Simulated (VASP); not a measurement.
# InSe in VASP: single point with PBEsol+D3(BJ)

Aim: the single point of InSe with PBEsol+D3(BJ).

All numbers are computed with VASP 6.6.1; they aren't measurements. Logs are shortened: lines on timing, memory, paths and dates and some standing lists are left out, and cuts for length are marked.

**1. The cell of the first run**

The cell holds a slab with vacuum, 4 atoms: a = 3.877 Å, b = 3.877 Å, c = 28.760 Å, α = 90.00°, β = 90.00°, γ = 120.00°.

**2. Single point, PBEsol+D3(BJ)**

Input file INCAR:

```
PREC = Accurate
ENCUT = 400
EDIFF = 1E-6
ISMEAR = 0
SIGMA = 0.04
LREAL = False
LASPH = True
NELM = 120
ALGO = Normal
ISIF = 2
LWAVE = False
LCHARG = False
LDIPOL = True
IDIPOL = 3
DIPOL = 0.5 0.5 0.363
GGA = PS
IVDW = 12
NBANDS = 27
GGA_COMPAT = False
NELMDL = -8
```

Input file KPOINTS:

```
Automatic mesh
0
Gamma
  12 12 1
```

Input file POSCAR:

```
InSe
1.0
    3.8774095429      0.0000000000      0.0000000000
   -1.9387047714      3.3579351650      0.0000000000
    0.0000000000      0.0000000000     28.7600000000
Se In
2 2
Direct
    0.6666666667      0.3333333333      0.2685449266
    0.6666666667      0.3333333333      0.4571178193
    0.3333333333      0.6666666667      0.3151654443
    0.3333333333      0.6666666667      0.4106705279
```

Potentials or basis: VASP PAW PBE potentials, release 64 (Se, In_d).

Started as:

```sh
$ cat potpaw_PBE.64/Se/POTCAR potpaw_PBE.64/In_d/POTCAR > POTCAR
$ mpirun -np 1 vasp_std > vasp.out
```

OUTCAR:

```text
PREC = Accurate
   ENCUT = 400
   EDIFF = 1E-6
   ISMEAR = 0
   LREAL = False
   LASPH = True
   NELM = 120
   ISIF = 2
   GGA = PS
   IVDW = 12
   NELMDL = -8
 IVDW          = 12

 ion  position               nearest neighbor table
   1  0.667  0.333  0.269-   3 2.61   3 2.61   3 2.61
   2  0.667  0.333  0.457-   4 2.61   4 2.61   4 2.61
   3  0.333  0.667  0.315-   1 2.61   1 2.61   1 2.61   4 2.75
   4  0.333  0.667  0.411-   2 2.61   2 2.61   2 2.61   3 2.75

  LATTYP: Found a hexagonal cell.
 ALAT       =     3.8774095429
 C/A-ratio  =     7.4173232623

  Lattice vectors:

 A1 = (   3.8774095429,   0.0000000000,   0.0000000000)
 A2 = (  -1.9387047714,   3.3579351650,   0.0000000000)
 A3 = (   0.0000000000,   0.0000000000,  28.7600000000)

Analysis of symmetry for initial positions (statically):
=====================================================================
 Subroutine PRICEL returns:
 Original cell was already a primitive cell.

 Routine SETGRP: Setting up the symmetry group for a
 hexagonal supercell.

 Subroutine GETGRP returns: Found  6 space group operations
 (whereof  6 operations were pure point group operations)
 out of a pool of 24 trial point group operations.

The static configuration has the point symmetry C_3v.

Analysis of symmetry for dynamics (positions and initial velocities):
=====================================================================
 Subroutine PRICEL returns:
 Original cell was already a primitive cell.

 Routine SETGRP: Setting up the symmetry group for a
 hexagonal supercell.

 Subroutine GETGRP returns: Found  6 space group operations
 (whereof  6 operations were pure point group operations)
 out of a pool of 24 trial point group operations.

The dynamic configuration has the point symmetry C_3v.

 Subroutine INISYM returns: Found  6 space group operations
 (whereof  6 operations are pure point group operations),
 and found     1 'primitive' translations

----------------------------------------------------------------------------------------

                                     Primitive cell

  volume of cell :     374.4578

  direct lattice vectors                    reciprocal lattice vectors
     3.877409543  0.000000000  0.000000000     0.257904147  0.148901029  0.000000000
    -1.938704771  3.357935165  0.000000000     0.000000000  0.297802057  0.000000000
     0.000000000  0.000000000 28.760000000     0.000000000  0.000000000  0.034770515

  length of vectors
     3.877409543  3.877409543 28.760000000     0.297802057  0.297802057  0.034770515

  position of ions in fractional coordinates (direct lattice)
     0.666666667  0.333333333  0.268544927
     0.666666667  0.333333333  0.457117819
     0.333333333  0.666666667  0.315165444
     0.333333333  0.666666667  0.410670528

  ion indices of the primitive-cell ions
   primitive index   ion index
                 1           1
                 2           2
                 3           3
                 4           4

----------------------------------------------------------------------------------------

 KPOINTS: Automatic mesh

Automatic generation of k-mesh.
 Grid dimensions read from file:
 generate k-points for:   12   12    1

 Generating k-lattice:

  Cartesian coordinates                     Fractional coordinates (reciprocal lattice)
     0.021492012  0.012408419  0.000000000     0.083333333  0.000000000  0.000000000
     0.000000000  0.024816838  0.000000000     0.000000000  0.083333333  0.000000000
     0.000000000  0.000000000  0.034770515     0.000000000  0.000000000  1.000000000

  Length of vectors
     0.024816838  0.024816838  0.034770515

  Shift w.r.t. Gamma in fractional coordinates (k-lattice)
     0.000000000  0.000000000  0.000000000

 Subroutine IBZKPT returns following result:
 ===========================================

 Found     19 irreducible k-points:

 Following reciprocal coordinates:
            Coordinates               Weight
  0.000000  0.000000  0.000000      1.000000
  0.083333 -0.000000  0.000000      6.000000
  0.166667 -0.000000  0.000000      6.000000
  0.250000 -0.000000  0.000000      6.000000
  0.333333  0.000000  0.000000      6.000000
  0.416667  0.000000  0.000000      6.000000
[... 11 lines left out ...]
  0.333333  0.250000  0.000000     12.000000
  0.333333  0.333333  0.000000      2.000000
   k-points           NKPTS =     19   k-points in BZ     NKDIM =     19   number of bands    NBANDS=     27
   number of dos      NEDOS =    301   number of ions     NIONS =      4
   total plane-waves  NPLWV = 150528
   dimension x,y,z NGX =    28 NGY =   28 NGZ =  192
   dimension x,y,z NGXF=    56 NGYF=   56 NGZF=  384
   ions per type =               2   2
   NGX,Y,Z   is equivalent  to a cutoff of  12.01, 12.01, 11.10 a.u.
   NGXF,Y,Z  is equivalent  to a cutoff of  24.01, 24.01, 22.20 a.u.
 SYSTEM =  unknown system
   PREC   = accura    normal or accurate (medium, high low for compatibility)
   ISTART =      0    job   : 0-new  1-cont  2-samecut
   ICHARG =      2    charge: 1-file 2-atom 10-const
   ISPIN  =      1    spin polarized calculation?
   LNONCOLLINEAR =      F non collinear calculations
   LSORBIT =      F    spin-orbit coupling
   LASPH  =      T    aspherical Exc in radial PAW
   ENCUT  =  400.0 eV  29.40 Ry    5.42 a.u.   6.32  6.32 46.90*2*pi/ulx,y,z
   NELM   =    120;   NELMIN=  2; NELMDL= -8     # of ELM steps
   EDIFF  = 0.1E-05   stopping-criterion for ELM
   LREAL  =      F    real-space projection
   EDIFFG = 0.1E-04   stopping-criterion for IOM
   NSW    =      0    number of steps for IOM
   IBRION =     -1    ionic relax: 0-MD 1-quasi-New 2-CG
   NFREE  =      0    steps in history (QN), initial steepest desc. (CG)
   ISIF   =      2    stress and relaxation
   ISYM   =      2    0-nonsym 1-usesym 2-fastsym
   POTIM  = 0.5000    time-step for ionic-motion
   TEBEG  =    0.0;   TEEND  =   0.0 temperature during run
   PSTRESS=    0.0 pullay stress
   NELECT =      38.0000    total number of electrons
   NUPDOWN=      -1.0000    fix difference up-down
   EMIN   =  10.00;   EMAX   =-10.00  energy-range for DOS
   EFERMI =   0.00;   METHOD = LEGACY
   ISMEAR =     0;   SIGMA  =   0.04  broadening in eV -4-tet -1-fermi 0-gaus
   EFERMI_NEDOS =   21; number of points for ismear=-14 and -15
   IALGO  =     38    algorithm
   IMIX   =      4    mixing-type and parameters
     AMIX     =   0.40;   BMIX     =  1.00
     AMIX_MAG =   1.60;   BMIX_MAG =  1.00
  volume/ion in A,a.u.               =      93.61       631.74
  Fermi-wavevector in a.u.,A,eV,Ry     =   0.763604  1.443003  7.933443  0.583092
  Thomas-Fermi vector in A             =   1.863323
   LORBIT       =      0    0 simple, 1 ext, 2 COOP (PROOUT), +10 PAW based schemes
   GGA     = PS    functional components
   LHFCALC =     F    Hartree Fock is set to
   AEXX    =    0.0000 exact exchange contribution
   IVDW    =    12    specifies the selected vdW correction
   LEPSILON=     F    determine dielectric tensor
   LRPA    =     F    only Hartree local field effects (RPA)
 non-spin polarized calculation
 Gauss-broadening in eV      SIGMA  =   0.04
  energy-cutoff  :      400.00
  volume of cell :      374.46
 maximum number of plane-waves:      6861
 NGX is ok and might be reduce to    28
   NGX = 13   NGY = 13   NGZ = 93

 number of electron      38.0000008 magnetization

 dipolmoment           0.000000      0.000000     -0.000818 electrons x Angstroem

 Free energy of the ion-electron system (eV)
  ---------------------------------------------------
  ext. energy  EPLUGINS =         0.00000000
  ---------------------------------------------------
  free energy    TOTEN  =       -15.49676369 eV

  energy without entropy =      -15.49676369  energy(sigma->0) =      -15.49676369

 E-fermi :  -3.0339     XC(G=0):  -3.0925

 val. band max:       -3.2711599132   @ k =   0.0000   0.0000   0.0000
 cond. band min:      -1.1641043564   @ k =   0.0000   0.0000   0.0000
 fundamental gap:      2.1070555568
 Fermi energy:        -3.0339176822

 k-point     1 :       0.0000    0.0000    0.0000
  band No.  band energies     occupation
      1     -17.1285      2.00000
      2     -16.9200      2.00000
      3     -16.9200      2.00000
      4     -16.8261      2.00000
      5     -16.8261      2.00000
      6     -16.8122      2.00000
[... 19 lines left out ...]
     26       3.0143      0.00000
     27       3.0981      0.00000

 k-point     2 :       0.0833   -0.0000    0.0000
  band No.  band energies     occupation
      1     -17.1282      2.00000
      2     -16.9593      2.00000
      3     -16.9184      2.00000
      4     -16.8695      2.00000
      5     -16.8198      2.00000
      6     -16.8155      2.00000
[... 19 lines left out ...]
     26       3.1070      0.00000
     27       3.1223      0.00000

 k-point     3 :       0.1667   -0.0000    0.0000
  band No.  band energies     occupation
      1     -17.1367      2.00000
      2     -17.0342      2.00000
      3     -16.9634      2.00000
      4     -16.9155      2.00000
      5     -16.8229      2.00000
      6     -16.8025      2.00000
[... 19 lines left out ...]
     26       2.9664      0.00000
     27       3.3620      0.00000

 k-point     4 :       0.2500   -0.0000    0.0000
  band No.  band energies     occupation
      1     -17.1868      2.00000
      2     -17.0686      2.00000
      3     -17.0581      2.00000
      4     -16.9145      2.00000
      5     -16.8329      2.00000
      6     -16.7787      2.00000
[... 19 lines left out ...]
     26       3.2529      0.00000
     27       3.7942      0.00000
[... 366 lines left out ...]
      4     -16.9401      2.00000
      5     -16.8250      2.00000
      6     -16.7572      2.00000
[... 19 lines left out ...]
     26       4.6437      0.00000
     27       4.6518      0.00000

 k-point    18 :       0.3333    0.2500    0.0000
  band No.  band energies     occupation
      1     -17.3082      2.00000
      2     -17.1989      2.00000
      3     -17.0586      2.00000
      4     -16.9472      2.00000
      5     -16.8193      2.00000
      6     -16.7577      2.00000
[... 19 lines left out ...]
     26       4.8384      0.00000
     27       4.9329      0.00000

 k-point    19 :       0.3333    0.3333    0.0000
  band No.  band energies     occupation
      1     -17.3108      2.00000
      2     -17.2032      2.00000
      3     -17.0573      2.00000
      4     -16.9522      2.00000
      5     -16.8104      2.00000
      6     -16.7654      2.00000
[... 19 lines left out ...]
     26       5.0220      0.00000
     27       5.1430      0.00000

------------------------ aborting loop because EDIFF is reached ----------------------------------------

 vacuum level on the upper side and lower side of the slab       (xc-potential included)        -0.014        -0.003

 Edisp (eV)   -0.86209

 E8    (eV) :    -0.6060

  FORCE on cell =-STRESS in cart. coord.  units (eV):
  Direction    XX          YY          ZZ          XY          YZ          ZX
  --------------------------------------------------------------------------------------
  -------------------------------------------------------------------------------------
  Total       1.25494     1.25494     0.10294     0.00000    -0.00000    -0.00000
  in kB       5.36944     5.36944     0.44044     0.00000    -0.00000    -0.00000
  external pressure =        3.73 kB  Pullay stress =        0.00 kB

 VOLUME and BASIS-vectors are now :
 -----------------------------------------------------------------------------
  energy-cutoff  :      400.00
  volume of cell :      374.46
      direct lattice vectors                 reciprocal lattice vectors
     3.877409543  0.000000000  0.000000000     0.257904147  0.148901029  0.000000000
    -1.938704771  3.357935165  0.000000000     0.000000000  0.297802057  0.000000000
     0.000000000  0.000000000 28.760000000     0.000000000  0.000000000  0.034770515

 POSITION                                       TOTAL-FORCE (eV/Angst)
 -----------------------------------------------------------------------------------
      1.93870      1.11931      7.72335        -0.000000     -0.000000     -0.024690
      1.93870      1.11931     13.14671         0.000000     -0.000000      0.063164
     -0.00000      2.23862      9.06416        -0.000000      0.000000      0.011328
     -0.00000      2.23862     11.81088        -0.000000      0.000000     -0.049802
 -----------------------------------------------------------------------------------
    total drift:                                0.000000     -0.000000      0.001051

  FREE ENERGIE OF THE ION-ELECTRON SYSTEM (eV)
  ---------------------------------------------------
  free  energy   TOTEN  =       -16.3588542945 eV

  energy  without entropy=      -16.3588542945  energy(sigma->0) =      -16.35885429

 vacuum level on the upper side and lower side of the slab         2.792         2.803
```

It took 5 min on 1 thread of Intel Xeon (Emerald Rapids), shared host; peak memory 0.42 GiB.

What came out:

```
Free energy                : -16.3589 eV
Largest force              : 0.063 eV/Å
Band gap on the k mesh     : 2.11 eV
Dispersion energy per atom : -0.216 eV
```

Forces on the atoms (eV/Å):
```
Se   0.000  0.000 -0.025
Se   0.000  0.000  0.063
In   0.000  0.000  0.011
In   0.000  0.000 -0.050
```

Levels at points of the mesh, in eV from the valence-band top:
| k point | band 16 | band 17 | band 18 | band 19 | band 20 | band 21 | band 22 | band 23 |
| --- | --- | --- | --- | --- | --- | --- | --- | --- |
| (0.00, 0.00, 0.00) | -0.08 | -0.08 | 0.00 | 0.00 | 2.11 | 3.35 | 5.61 | 5.61 |
| (0.50, 0.00, 0.00) | -1.57 | -1.27 | -1.08 | -0.97 | 2.42 | 2.60 | 4.26 | 4.67 |

Caveat: the PAW data sets were made with another functional, which shifts forces and pressure a little; spin-orbit coupling is left out, which moves the levels of the heavy elements.
